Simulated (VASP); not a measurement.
Write the native input for VASP 6.6.1 that does the following.

```
Task                   : single point
Functional             : PBE
Potentials or basis    : VASP PAW PBE potentials, release 64 (Na_pv)
Cutoff                 : 400 eV
k mesh                 : 5 × 5 × 1
Occupations            : methfessel-paxton, width 0.1 eV
Spin                   : no spin polarisation
Dipole correction      : yes
Further INCAR settings : ALGO = Normal; EDIFF = 1e-06; NBANDS = 10; NELMDL = -8
```

The structure of Na lies in POSCAR:

```
Na
1.0
    3.7083207790      0.0000000000      0.0000000000
   -1.2361069263      3.4962383595      0.0000000000
    0.0000000000      0.0000000000     14.0000000000
Na
1
Direct
    0.0000000000      0.0000000000      0.5000000000
```

These files were run (other wordings do the same):

INCAR

```
SYSTEM = Na
PREC     = Accurate       ! precision mode
ENCUT    = 400            ! plane-wave cutoff, eV
EDIFF    = 1E-6           ! SCF threshold, eV
ISMEAR   = 1              ! smearing method
SIGMA    = 0.1            ! smearing width, eV
LREAL    = .False.        ! projectors in reciprocal space
LASPH    = .True.         ! aspherical terms in the spheres
NELM     = 120            ! most SCF steps
ALGO     = Normal         ! electronic algorithm
ISIF     = 2              ! what is computed and relaxed
LWAVE    = .False.        ! write WAVECAR
LCHARG   = .False.        ! write CHGCAR
LDIPOL   = .True.       
IDIPOL   = 3            
DIPOL    = 0.5 0.5 0.500
GGA      = PE             ! functional
NBANDS   = 10             ! bands
GGA_COMPAT= .False.      
NELMDL   = -8
```

KPOINTS

```
regular mesh
0
Gamma
  5 5 1
  0 0 0
```

Potentials or basis: VASP PAW PBE potentials, release 64 (Na_pv).

The run is started by

```console
$ cat potpaw_PBE.64/Na_pv/POTCAR > POTCAR
$ mpirun -np 1 vasp_std > vasp.out
```

Results of the run:

| Property | Result |
| --- | --- |
| Band gap on the k mesh | zero (an odd number of electrons rules out a gap without spin polarisation) |

It took 10 s on 1 thread of Intel(R) Xeon(R) Processor (Emerald Rapids), on a shared host, peak memory 0.21 GiB.
